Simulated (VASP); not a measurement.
A run of VASP 6.6.1 is set up as follows.

INCAR

```
  ALGO = Normal
  EDIFF = 1E-6
  ENCUT = 520
  GGA = PE
  ISIF = 2
  ISMEAR = -1
  IVDW = 12
  LASPH = T
  LCHARG = F
  LREAL = Auto
  LWAVE = F
  NBANDS = 104
  NELM = 80
  PREC = Accurate
  SIGMA = 0.1
```

KPOINTS

```
k-points
0
Gamma
  3 3 1
```

File POSCAR:

```
Sc8H4Pt8C
1.0
    6.5400000000      0.0000000000      0.0000000000
    0.0000000000      6.5400000000      0.0000000000
    0.0000000000      0.0000000000     17.9050000000
Sc Pt C H
8 8 1 4
Direct
    0.2509021407      0.2439908257      0.1475733035
    0.2225535168      0.2134556575      0.3383133203
    0.2594954128      0.7789755352      0.1366043005
    0.1883333333      0.6924617737      0.3098464116
    0.7523241590      0.2370183486      0.1213515778
    0.7106574924      0.2319571865      0.3429153868
    0.7722018349      0.7400152905      0.1445797263
    0.7050000000      0.7297247706      0.3431778833
    0.0000000000      0.0000000000      0.0558503211
   -0.0329816514      0.0197094801      0.2748282603
    0.0000000000      0.5000000000      0.0558503211
   -0.0300152905      0.4721712538      0.2394750070
    0.5000000000      0.0000000000      0.0558503211
    0.4592507645     -0.0435321101      0.2402401564
    0.5000000000      0.5000000000      0.0558503211
    0.5006116208      0.4702293578      0.2436135158
    0.1725688073     -0.0333639144      0.5393633063
    0.2397247706     -0.1985321101      0.5511253840
    0.3066972477      0.0720795107      0.5349120357
    0.0678287462     -0.0187920489      0.4984306060
    0.0701223242     -0.0005504587      0.5875733035
```

Potentials or basis: VASP PAW PBE potentials, release 64 (Sc_sv, Pt, C, H).

Command:

```bash
$ cat potpaw_PBE.64/Sc_sv/POTCAR potpaw_PBE.64/Pt/POTCAR potpaw_PBE.64/C/POTCAR potpaw_PBE.64/H/POTCAR > POTCAR
$ mpirun -np 1 vasp_std > vasp.out
```

Q: Estimate the band gap on the k mesh.

A: Zero (bands 88 and 89 overlap by 0.06 eV).

Q: Estimate the largest force.

A: 5.143 eV/Å.

Q: What does it give for the dispersion energy per atom?

A: -0.295 eV.

Forces on the atoms (eV/Å):
```
Sc  -0.229  0.549 -0.703
Sc   1.278  0.600 -0.117
Sc  -0.480 -1.826 -0.620
Sc   1.389  1.061  0.854
Sc  -0.186  0.421  1.375
Sc  -0.319  0.635 -0.671
Sc  -0.785  0.259 -0.445
Sc  -0.087  0.107 -1.280
Pt   0.425 -0.368  0.179
Pt  -0.972 -1.321 -1.129
Pt   0.343  0.127  0.596
Pt  -1.009 -1.031 -0.339
Pt  -0.094 -0.207  0.061
Pt   0.705  0.671  1.088
Pt  -0.218  0.217  0.874
Pt   0.248  0.080  0.336
C    2.853 -1.696  3.929
H   -1.038  1.877 -0.863
H   -0.786 -0.222  0.089
H   -1.863 -0.148 -3.437
H    0.826  0.216  0.223
```

Caveat: the atoms stand as in a frame of molecular dynamics; there is no dipole correction, which matters where the two faces differ; spin-orbit coupling is left out, which moves the levels of the heavy elements.

Timing: the PBE+D3(BJ) single point behind this (21 atoms in its input) needed 11 min of wall time on one MPI rank of Intel Xeon 6975P-C (Granite Rapids). The host was shared, so the time is rough.
